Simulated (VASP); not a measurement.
Here is a VASP 6.6.1 calculation.

INCAR

```
PREC = Accurate
ENCUT = 600
EDIFF = 1E-8
ISMEAR = 0
SIGMA = 0.01
LREAL = F
LASPH = T
NELM = 60
ALGO = Normal
ISIF = 3
LWAVE = F
LCHARG = F
GGA = CA
IBRION = 6
NFREE = 2
POTIM = 0.015
NSW = 1
```

The input KPOINTS:

```
regular mesh
0
Gamma
  10 10 10
```

The input POSCAR:

```
MgO
1.0
    0.0000000000      2.0200642556      2.0200642556
    2.0200642556      0.0000000000      2.0200642556
    2.0200642556      2.0200642556      0.0000000000
Mg O
1 1
Direct
    0.0000000000      0.0000000000      0.0000000000
    0.5000000000      0.5000000000      0.5000000000
```

Potentials or basis: VASP PAW LDA potentials, release 64 (Mg, O).

The run is started by

```bash
$ cat potpaw_LDA.64/Mg/POTCAR potpaw_LDA.64/O/POTCAR > POTCAR
$ mpirun -np 1 vasp_std > vasp.out
```

Predict the elastic constants C11, C12, C44.

487, 120, 169 GPa.

What does it give for the Voigt bulk modulus?

242 GPa.

Estimate the highest phonon frequency at Γ, LO-TO splitting left out.

501 cm⁻¹.

Clamped-ion elastic tensor (GPa):
```
487 120 120   0   0   0
120 487 120   0   0   0
120 120 487   0   0   0
  0   0   0 169   0   0
  0   0   0   0 169   0
  0   0   0   0   0 169
```

On the elastic constants: the cell is under a pressure of 16.0 GPa, the mean of the first three numbers on the first "in kB" line of OUTCAR. By convention, VASP's IBRION = 6 tables give the curvature of the energy in logarithmic strain, while the moduli and stability follow from the slopes of stress against strain. In a stressed cell the two differ by the pressure in the nine constants of the upper-left block (C11, C12, …, C33). So 16.0 GPa was added to those nine, and the others, such as C44, are unchanged. That makes C11 487 GPa in place of 471, and the Voigt bulk modulus 242 GPa in place of 226.

Caveat: the cell is under stress, which shifts elastic constants.

The LDA elastic-constant run behind this (2 atoms in its input) took 2.3 min (wall time) on one MPI rank of Intel Xeon 6975P-C. The host was shared, so the time is rough.
